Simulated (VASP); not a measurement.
Here is a VASP 6.6.1 calculation.

File INCAR:

```
SYSTEM = Mn
ALGO = Normal
EDIFF = 1E-7
ENCUT = 520
GGA = PE
ISIF = 2
ISMEAR = -1
LASPH = .TRUE.
LCHARG = .FALSE.
LREAL = .FALSE.
LWAVE = .FALSE.
NBANDS = 20
NELM = 60
PREC = Accurate
SIGMA = 0.1
```

KPOINTS

```
k-points
0
G
  24 24 13
  0 0 0
```

The input POSCAR:

```
Mn
1.0
    2.5791280972      0.0000000000      0.0000000000
   -1.2895640486      2.2335904518      0.0000000000
    0.0000000000      0.0000000000      4.1679616808
Mn
2
Direct
    0.3333333333      0.6666666667      0.2500000000
    0.6666666667      0.3333333333      0.7500000000
```

Potentials or basis: VASP PAW PBE potentials, release 64 (Mn_pv).

The run is started by

```bash
$ cat potpaw_PBE.64/Mn_pv/POTCAR > POTCAR
$ mpirun -np 1 vasp_std > vasp.out
```

Q: Estimate the pressure.

A: -24.5 GPa.

Q: Estimate the band gap on the k mesh.

A: Zero (band 13 reaches 9.83 eV, above the bottom of band 14 at 8.05 eV).

Stress tensor (GPa, compression positive):
```
-24.40   0.00   0.00
  0.00 -24.40   0.00
  0.00   0.00 -24.76
```

Caveat: the run has no spin polarisation. Spin polarisation is off, so any magnetic state and its effect on volume and gap are missing.

The PBE single point behind this (2 atoms in its input) took 1.7 min (wall time) on one MPI rank of Intel Xeon Platinum 8488C (Sapphire Rapids). The host was shared with other jobs.
